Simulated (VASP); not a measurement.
# GaAs (F-43m) in VASP: single point with r2SCAN

Aim: the single point of GaAs with r2SCAN.

Program: VASP 6.6.1. These are calculated values, not measurements. Logs are shortened: lines on timing, memory, paths and dates and some standing lists are left out, and cuts for length are marked.

### Step 1. The cell of the first run

Symmetry: F-43m, No. 216, cubic system. Conventional cell: a = 5.667 Å, b = 5.667 Å, c = 5.667 Å, α = 90.00°, β = 90.00°, γ = 90.00°. Within 3.2 Å of Ga (site symmetry -43m) lie 4 As at 2.45 Å. As (site symmetry -43m) has 4 Ga at 2.45 Å within 3.2 Å.

### Step 2. Single point, r2SCAN

Contents of POSCAR:

```
GaAs
1.0
    0.0000000000      2.8333452143      2.8333452143
    2.8333452143      0.0000000000      2.8333452143
    2.8333452143      2.8333452143      0.0000000000
Ga As
1 1
Direct
    0.0000000000      0.0000000000      0.0000000000
    0.7500000000      0.7500000000      0.7500000000
```

Contents of INCAR.step1:

```
SYSTEM = GaAs
PREC = Accurate
ENCUT = 550
ISMEAR = 0
SIGMA = 0.02
LREAL = .FALSE.
LASPH = .TRUE.
NELM = 120
NBANDS = 16
GGA = PE
ALGO = Normal
EDIFF = 1E-5
LWAVE = .TRUE.
LCHARG = .FALSE.
GGA_COMPAT = .FALSE.
```

Contents of INCAR.step2:

```
SYSTEM = GaAs
PREC = Accurate
ENCUT = 550
EDIFF = 1E-6
ISMEAR = 0
SIGMA = 0.02
LREAL = .FALSE.
LASPH = .TRUE.
NELM = 120
ALGO = Normal
ISIF = 2
LWAVE = .FALSE.
LCHARG = .TRUE.
METAGGA = R2SCAN
LMIXTAU = .TRUE.
LELF = .TRUE.
LVHAR = .TRUE.
NBANDS = 16
ISTART = 1
GGA_COMPAT = .FALSE.
```

Contents of KPOINTS:

```
Automatic mesh
0
G
  8 8 8
  0 0 0
```

Potentials or basis: VASP PAW PBE potentials, release 64 (Ga_d, As).

The run is started by

```console
cat potpaw_PBE.64/Ga_d/POTCAR potpaw_PBE.64/As/POTCAR > POTCAR
cp INCAR.step1 INCAR
mpirun -np 1 vasp_std > vasp.out
cp INCAR.step2 INCAR
mpirun -np 1 vasp_std > vasp.out
```

OUTCAR:

```text
SYSTEM = GaAs
   PREC = Accurate
   ENCUT = 550
   EDIFF = 1E-6
   ISMEAR = 0
   LREAL = .FALSE.
   LASPH = .TRUE.
   NELM = 120
   ISIF = 2
   METAGGA = R2SCAN
   ISTART = 1

 ion  position               nearest neighbor table
   1  0.000  0.000  0.000-   2 2.45   2 2.45   2 2.45   2 2.45
   2  0.750  0.750  0.750-   1 2.45   1 2.45   1 2.45   1 2.45

  LATTYP: Found a face centered cubic cell.
 ALAT       =     5.6666904286

  Lattice vectors:

 A1 = (   0.0000000000,   2.8333452143,   2.8333452143)
 A2 = (   2.8333452143,   0.0000000000,   2.8333452143)
 A3 = (   2.8333452143,   2.8333452143,   0.0000000000)

Analysis of symmetry for initial positions (statically):
=====================================================================
 Subroutine PRICEL returns:
 Original cell was already a primitive cell.

 Routine SETGRP: Setting up the symmetry group for a
 face centered cubic supercell.

 Subroutine GETGRP returns: Found 24 space group operations
 (whereof 24 operations were pure point group operations)
 out of a pool of 48 trial point group operations.

The static configuration has the point symmetry T_d .

Analysis of symmetry for dynamics (positions and initial velocities):
=====================================================================
 Subroutine PRICEL returns:
 Original cell was already a primitive cell.

 Routine SETGRP: Setting up the symmetry group for a
 face centered cubic supercell.

 Subroutine GETGRP returns: Found 24 space group operations
 (whereof 24 operations were pure point group operations)
 out of a pool of 48 trial point group operations.

The dynamic configuration has the point symmetry T_d .

 Subroutine INISYM returns: Found 24 space group operations
 (whereof 24 operations are pure point group operations),
 and found     1 'primitive' translations

----------------------------------------------------------------------------------------

                                     Primitive cell

  volume of cell :      45.4913

  direct lattice vectors                    reciprocal lattice vectors
     0.000000000  2.833345214  2.833345214    -0.176469848  0.176469848  0.176469848
     2.833345214  0.000000000  2.833345214     0.176469848 -0.176469848  0.176469848
     2.833345214  2.833345214  0.000000000     0.176469848  0.176469848 -0.176469848

  length of vectors
     4.006955229  4.006955229  4.006955229     0.305654743  0.305654743  0.305654743
[... 80 lines left out ...]
   NELM   =    120;   NELMIN=  2; NELMDL=  0     # of ELM steps
   EDIFF  = 0.1E-05   stopping-criterion for ELM
   LREAL  =      F    real-space projection
   EDIFFG = 0.1E-04   stopping-criterion for IOM
   NSW    =      0    number of steps for IOM
   IBRION =     -1    ionic relax: 0-MD 1-quasi-New 2-CG
   NFREE  =      0    steps in history (QN), initial steepest desc. (CG)
   ISIF   =      2    stress and relaxation
   ISYM   =      2    0-nonsym 1-usesym 2-fastsym
   POTIM  = 0.5000    time-step for ionic-motion
   TEBEG  =    0.0;   TEEND  =   0.0 temperature during run
   PSTRESS=    0.0 pullay stress
   NELECT =      18.0000    total number of electrons
   NUPDOWN=      -1.0000    fix difference up-down
   EMIN   =  10.00;   EMAX   =-10.00  energy-range for DOS
   EFERMI =   0.00;   METHOD = LEGACY
   ISMEAR =     0;   SIGMA  =   0.02  broadening in eV -4-tet -1-fermi 0-gaus
   EFERMI_NEDOS =   21; number of points for ismear=-14 and -15
   IALGO  =     38    algorithm
   IMIX   =      4    mixing-type and parameters
     AMIX     =   0.40;   BMIX     =  1.00
     AMIX_MAG =   1.60;   BMIX_MAG =  1.00
  volume/ion in A,a.u.               =      22.75       153.50
  Fermi-wavevector in a.u.,A,eV,Ry     =   1.201866  2.271198 19.653381  1.444483
  Thomas-Fermi vector in A             =   2.337663
   LORBIT       =      0    0 simple, 1 ext, 2 COOP (PROOUT), +10 PAW based schemes
   METAGGA = R2SCAN    functional components
   LHFCALC =     F    Hartree Fock is set to
   AEXX    =    0.0000 exact exchange contribution
   IVDW    =     0    specifies the selected vdW correction
   LEPSILON=     F    determine dielectric tensor
   LRPA    =     F    only Hartree local field effects (RPA)
 non-spin polarized calculation
 Gauss-broadening in eV      SIGMA  =   0.02
  energy-cutoff  :      550.00
  volume of cell :       45.49
 maximum number of plane-waves:      1363
   NGX = 15   NGY = 15   NGZ = 15

 number of electron      18.0000010 magnetization

 Free energy of the ion-electron system (eV)
  ---------------------------------------------------
  ext. energy  EPLUGINS =         0.00000000
  ---------------------------------------------------
  free energy    TOTEN  =       -27.05319610 eV

  energy without entropy =      -27.05319610  energy(sigma->0) =      -27.05319610

 E-fermi :   3.7125     XC(G=0): -10.2222

 val. band max:        3.6145831621   @ k =   0.0000   0.0000   0.0000
 cond. band min:       4.5554862558   @ k =   0.0000   0.0000   0.0000
 fundamental gap:      0.9409030937
 Fermi energy:         3.7125258389

 k-point     1 :       0.0000    0.0000    0.0000
  band No.  band energies     occupation
      1     -11.6099      2.00000
      2     -11.6099      2.00000
      3     -11.6099      2.00000
      4     -11.5220      2.00000
      5     -11.5220      2.00000
      6      -9.5449      2.00000
[... 433 lines left out ...]
      3     -11.5756      2.00000
      4     -11.5265      2.00000
      5     -11.5183      2.00000
      6      -7.3605      2.00000
[... 8 lines left out ...]
     15      15.8921      0.00000
     16      16.4607      0.00000

 [... further k-points ...]

------------------------ aborting loop because EDIFF is reached ----------------------------------------

  FORCE on cell =-STRESS in cart. coord.  units (eV):
  Direction    XX          YY          ZZ          XY          YZ          ZX
  --------------------------------------------------------------------------------------
  -------------------------------------------------------------------------------------
  Total        0.0291857      0.0291857      0.0291857      0.0000000      0.0000000     -0.0000000
  in kB        1.0279036      1.0279036      1.0279036      0.0000000      0.0000000     -0.0000000
  external PRESSURE =       1.0279036 kB  Pullay stress =       0.0000000 kB

 VOLUME and BASIS-vectors are now :
 -----------------------------------------------------------------------------
  energy-cutoff  :      550.00
  volume of cell :       45.49
      direct lattice vectors                 reciprocal lattice vectors
     0.000000000  2.833345214  2.833345214    -0.176469848  0.176469848  0.176469848
     2.833345214  0.000000000  2.833345214     0.176469848 -0.176469848  0.176469848
     2.833345214  2.833345214  0.000000000     0.176469848  0.176469848 -0.176469848

 POSITION                                       TOTAL-FORCE (eV/Angst)
 -----------------------------------------------------------------------------------
      0.00000      0.00000      0.00000        -0.000000      0.000000      0.000000
      4.25002      4.25002      4.25002         0.000000     -0.000000     -0.000000
 -----------------------------------------------------------------------------------
    total drift:                                0.000000      0.000000      0.000000

  FREE ENERGIE OF THE ION-ELECTRON SYSTEM (eV)
  ---------------------------------------------------
  free  energy   TOTEN  =       -27.0531960972 eV

  energy  without entropy=      -27.0531960972  energy(sigma->0) =      -27.05319610
```

OSZICAR.step1:

```text
N       E                     dE             d eps       ncg     rms          rms(c)
DAV:   1     0.854784515674E+02    0.85478E+02   -0.91937E+03   936   0.157E+03
DAV:   2    -0.161084171996E+01   -0.87089E+02   -0.83018E+02  1048   0.317E+02
DAV:   3    -0.831173138133E+01   -0.67009E+01   -0.66828E+01  1144   0.672E+01
DAV:   4    -0.841095074560E+01   -0.99219E-01   -0.99208E-01  1152   0.912E+00
DAV:   5    -0.841237101295E+01   -0.14203E-02   -0.14202E-02  1136   0.100E+00    0.288E+00
DAV:   6    -0.827138195473E+01    0.14099E+00   -0.21113E-01  1416   0.789E+00    0.174E+00
DAV:   7    -0.825193915856E+01    0.19443E-01   -0.63022E-02  1128   0.180E+00    0.560E-01
DAV:   8    -0.825278406338E+01   -0.84490E-03   -0.10273E-02  1136   0.114E+00    0.107E-01
DAV:   9    -0.825318307792E+01   -0.39901E-03   -0.93600E-04  1088   0.361E-01    0.507E-02
DAV:  10    -0.825325025543E+01   -0.67178E-04   -0.72224E-05  1248   0.876E-02    0.275E-02
DAV:  11    -0.825330124081E+01   -0.50985E-04   -0.71477E-05  1016   0.637E-02    0.310E-03
DAV:  12    -0.825330152107E+01   -0.28026E-06   -0.11187E-06   896   0.155E-02
   1 F= -.82533015E+01 E0= -.82533015E+01  d E =-.155836E-13
```

Run time: 74 s. Hardware: 1 thread of Intel Xeon 8481C, shared host; peak memory 0.19 GiB.

Results:

* Free energy: -27.0532 eV
* Pressure: 0.1 GPa
* Band gap on the k mesh: 0.94 eV

Caveat: the PAW data sets were made with another functional, which shifts forces and pressure a little. A k mesh can miss the band edges.
